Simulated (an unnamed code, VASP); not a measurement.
Two plane-wave programs on Mg2Si

```xyz
3
Lattice="0.0000 3.3493 3.3493 3.3493 0.0000 3.3493 3.3493 3.3493 0.0000" Properties=species:S:1:pos:R:3 pbc="T T T"
Mg    1.6746    1.6746    1.6746
Mg    5.0239    5.0239    5.0239
Si    0.0000    0.0000    0.0000
```

Change from the starting cell: hydrostatic strain +5.7%.

Alike in both runs: task single point; functional PBE; k mesh 8 × 8 × 8; occupations fermi-dirac, width 0.02 eV; no spin polarisation.

|  | VASP | unnamed code |
| --- | --- | --- |
| version | VASP 6.6.1 | unnamed code |
| potentials or method | VASP PAW PBE potentials, release 64 (Mg, Si) | plane waves, PAW |
| plane-wave cutoff (eV) | 600 | 420 |
| valence electrons in the cell | 8 | 24 |

The unnamed code gave:

```
pressure (GPa) : -6.1
```

What did VASP give for the same quantities?

Pressure (GPa): -6.2.

The functional is the same, so the differences come from potentials, cutoffs and numerics. VASP's potentials hold 8 valence electrons a cell and the unnamed code's 24, so a difference there can come from the potentials and not from the codes.

Time and hardware:

|  | VASP | unnamed code |
| --- | --- | --- |
| wall time | not given | 0.66 s |
| run on | 1 core | 4 threads |
| processor | Intel Xeon 8259CL | Arm Neoverse V2 |
| launch command | `mpirun -np 1 vasp_std > vasp.out` | `dft run input.yaml --threads 4 --pin off --max-ram 5529MiB --backend cpu --events-out ev --progress --plain --runs-dir out` |

Each time is that of a single run on a shared host, so it is rough. A time includes anything else that the run computed. The unnamed code was a development build.
